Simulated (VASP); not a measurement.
A run of VASP 6.6.1 is set up as follows.

Contents of INCAR:

```
SYSTEM = TaCu14
ALGO = Normal
EDIFF = 1E-6
ENCUT = 520
GGA = CA
GGA_COMPAT = .False.
ISIF = 2
ISMEAR = 1
LASPH = .True.
LCHARG = .True.
LELF = .True.
LREAL = .False.
LVHAR = .True.
LWAVE = .False.
NBANDS = 96
NELM = 120
PREC = Accurate
SIGMA = 0.1
```

File KPOINTS:

```
k-points
0
Gamma
  4 4 4
  0 0 0
```

File POSCAR:

```
TaCu14
1.0
   -3.6303500700      3.6303500700      3.6303500700
    3.6303500700     -3.6303500700      3.6303500700
    3.6303500700      3.6303500700     -3.6303500700
Ta Cu
1 14
Direct
    0.0225470600      0.0433009800      0.0226748300
   -0.0115116500      0.2518127900      0.7342046100
    0.0135204600      0.4927504600      0.4811532600
   -0.0049422200      0.7447926800      0.2453970100
    0.2481927400     -0.0085765600      0.7451353900
    0.2651249100      0.2518170700      0.5196554200
    0.2452801200      0.7448020600     -0.0048236200
    0.4901995500     -0.0213805000      0.4903220300
    0.5195329400      0.2518176600      0.2652428500
    0.4810331500      0.4927530500      0.0136404500
    0.5013258900      0.7448019900      0.7516621700
    0.7450170600     -0.0085699600      0.2483271700
    0.7340682300      0.2518021200     -0.0114022400
    0.7568668500      0.5119298600      0.7569746800
    0.7515322800      0.7448109700      0.5014395700
```

Potentials or basis: VASP PAW LDA potentials, release 64 (Ta_pv, Cu).

Run with:

```bash
$ cat potpaw_LDA.64/Ta_pv/POTCAR potpaw_LDA.64/Cu/POTCAR > POTCAR
$ mpirun -np 1 vasp_std > vasp.out
```

**Question.** Estimate the largest force.

**Answer.** 0.151 eV/Å.

**Question.** Estimate the band gap on the k mesh.

**Answer.** Zero (an odd number of electrons rules out a gap without spin polarisation).

**Question.** What does it give for the pressure?

**Answer.** -10.7 GPa.

Stress tensor (GPa, compression positive):
```
-11.51   0.00  -1.51
  0.00  -9.05   0.00
 -1.51   0.00 -11.51
```

Caveat: spin-orbit coupling is left out, which moves the levels of the heavy elements.

Time and hardware: the LDA single point behind this (15 atoms in its input) took 34 min (wall time) on one MPI rank of Intel Xeon 8259CL. The host was shared with other jobs.
